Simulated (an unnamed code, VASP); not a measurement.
## One calculation of Ga2O3, two programs

```xyz
10
Lattice="2.8309 -4.9805 -0.0201 2.8309 4.9805 -0.0201 -1.7994 0.0000 5.1451" Properties=species:S:1:pos:R:3 pbc="T T T"
Ga    0.8728    2.4597    5.0395
Ga    1.7725   -2.4597    2.4670
Ga    2.8273   -0.8760   -0.0690
Ga    1.9276    0.8760    2.5035
O     1.5832   -2.1536    0.6027
O     0.6835    2.1536    3.1752
O     2.1853    0.7557    0.6323
O     1.2856   -0.7557    3.2049
O     4.4208   -1.3195    0.6512
O     3.5211    1.3195    3.2238
```

Alike in both runs: functional PBE; k mesh 6 × 6 × 6; occupations gaussian, width 0.02 eV; no spin polarisation.

The unnamed code relaxed the structure, and its values are those at the end. VASP's run is a single point on that final structure, the one shown.

```csv
,VASP,unnamed code
version,VASP 6.6.1,unnamed code
potentials or method,"VASP PAW PBE potentials, release 64 (Ga_d, O), cutoff 520 eV","scalar-relativistic, plane waves, PAW"
valence electrons in the cell,88,88
```

|  | VASP | unnamed code | unnamed code less VASP |
| --- | --- | --- | --- |
| gap on the k mesh at the Fermi level (eV) | 1.92 | 1.95 | +0.030 |
| least direct gap on the mesh (eV) | 1.98 | 2.02 | +0.032 |
| pressure (GPa) | 0.4 | 0.0 | -0.33 |
| rms of the force components (eV/Å) | 0.012 | 0.003 | -0.0093 |

Cost of the runs:

- unnamed code: 95 s of wall time on 2 threads of an Arm Neoverse V1, started by `dft run input.yaml --threads 2 --pin off --max-ram 5120MiB --backend cpu --events-out ev --progress --plain --runs-dir out`.

Each run was timed once on a shared host, so it is rough. The unnamed code's time covers its whole relaxation, of 3 steps. The unnamed code was a development build.
